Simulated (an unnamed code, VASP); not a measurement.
**One calculation of KBr, two programs**

The input POSCAR:

```
KBr
1.0
    0.0000000000      3.0455625000      3.2925000000
    3.0455625000      0.0000000000      3.2925000000
    3.0455625000      3.0455625000      0.0000000000
K Br
1 1
Direct
    0.0000000000      0.0000000000      0.0000000000
    0.5000000000      0.5000000000      0.5000000000
```

File INCAR.step1:

```
SYSTEM = KBr
PREC     = Accurate       ! precision mode
ENCUT    = 520            ! plane-wave cutoff, eV
ISMEAR   = 0              ! smearing method
SIGMA    = 0.05           ! smearing width, eV
LREAL    = .False.        ! projectors in reciprocal space
LASPH    = .True.         ! aspherical terms in the spheres
NELM     = 60             ! most SCF steps
NBANDS   = 15             ! bands
GGA      = PE             ! functional
ALGO     = Normal         ! electronic algorithm
EDIFF    = 1E-4           ! SCF threshold, eV
LWAVE    = .True.         ! write WAVECAR
LCHARG   = .False.        ! write CHGCAR
```

File INCAR.step2:

```
SYSTEM = KBr
PREC     = Accurate       ! precision mode
ENCUT    = 520            ! plane-wave cutoff, eV
EDIFF    = 1E-6           ! SCF threshold, eV
ISMEAR   = 0              ! smearing method
SIGMA    = 0.05           ! smearing width, eV
LREAL    = .False.        ! projectors in reciprocal space
LASPH    = .True.         ! aspherical terms in the spheres
NELM     = 60             ! most SCF steps
ALGO     = Normal         ! electronic algorithm
ISIF     = 2              ! what is computed and relaxed
LWAVE    = .False.        ! write WAVECAR
LCHARG   = .True.         ! write CHGCAR
METAGGA  = R2SCAN         ! meta-GGA
LMIXTAU  = .True.       
LELF     = .True.         ! ELF
LVHAR    = .True.       
NBANDS   = 15             ! bands
ISTART   = 1
```

KPOINTS

```
Automatic mesh
0
Gamma
  6 6 6
  0 0 0
```

Input for the unnamed code:

```yaml
crystal:
  lattice:
    - [0.0, 3.0455625, 3.2925]
    - [3.0455625, 0.0, 3.2925]
    - [3.0455625, 3.0455625, 0.0]
  atoms:
    - { symbol: K, position: [0.0, 0.0, 0.0] }
    - { symbol: Br, position: [0.5, 0.5, 0.5] }
basis:
  ecutwfc: 500
kpoints:
  mp_grid: { grid: [6, 6, 6] }
hamiltonian:
  xc: r2scan
scf:
  occupations: { method: gaussian, width: 0.05 }
output:
  forces: true
  stress: true
  eigenvalues: true
```

Change from the starting cell: strain -0.0750 x Voigt [1, 1, 0, 0, 0, 0], atoms carried along.

Alike in both runs: task single point; functional r2SCAN; k mesh 6 × 6 × 6; occupations gaussian, width 0.05 eV; no spin polarisation.

|  | VASP | unnamed code |
| --- | --- | --- |
| version | VASP 6.6.1 | unnamed code |
| potentials or method | VASP PAW PBE potentials, release 64 (K_sv, Br) | scalar-relativistic, plane waves, PAW |
| plane-wave cutoff (eV) | 520 | 500 |
| valence electrons in the cell | 16 | 16 |

```csv
,VASP,unnamed code,unnamed code less VASP
gap on the k mesh at the Fermi level (eV),5.51,5.50,-0.003
least direct gap on the mesh (eV),5.51,5.50,-0.003
pressure (GPa),4.5,4.5,-0.04
"traceless stress, the component that is largest in VASP (GPa)",-3.55,-3.51,+0.042
```

VASP's potentials were made for PBE, not for r2SCAN.

How long it took:

- unnamed code: 5.4 s of wall time on 1 thread of an Arm Neoverse V1, started by `dft run input.yaml --threads 1 --pin off --max-ram 2560MiB --backend cpu --events-out ev --progress --plain --runs-dir out`.

Each time is that of a single run on a host shared with other jobs, which can slow it. A run may also have computed things that aren't shown. The unnamed code was a development build. These times show the scale of the cost.
